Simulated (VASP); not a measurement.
A run of VASP 6.6.1 is set up as follows.

INCAR

```
PREC = Accurate ; ENCUT = 600
EDIFF = 1E-6 ; ISMEAR = 0
SIGMA = 0.01 ; LREAL = F
LASPH = T ; NELM = 120
ALGO = Normal ; ISIF = 2
LWAVE = F ; LCHARG = T
LELF = T ; LVHAR = T
NBANDS = 11 ; GGA_COMPAT = F
```

File KPOINTS:

```
Automatic mesh
0
Gamma
  4 4 4
```

The input POSCAR:

```
BN
1.0
    0.0000000000      1.8048245542      1.8048245542
    1.8048245542      0.0000000000      1.8048245542
    1.8048245542      1.8048245542      0.0000000000
B N
1 1
Direct
    0.0000000000      0.0000000000      0.0000000000
    0.2500000000      0.2500000000      0.2500000000
```

Potentials or basis: VASP PAW LDA potentials, release 64 (B, N).

Run with:

```bash
$ cat potpaw_LDA.64/B/POTCAR potpaw_LDA.64/N/POTCAR > POTCAR
$ mpirun -np 1 vasp_std > vasp.out
```

Task: Estimate the band gap on the k mesh.

Result: 4.32 eV, indirect (least direct gap 8.68 eV).

Task: What does it give for the pressure?

Result: -8.0 GPa.

Caveat: the k points lie up to 0.75 Å⁻¹ apart. Expect the measured gap to be larger: semilocal functionals such as LDA lack the derivative discontinuity.

The LDA single point behind this (2 atoms in its input) took 1.1 s on one MPI rank of Intel Xeon 6975P-C (Granite Rapids). The host was shared with other jobs.
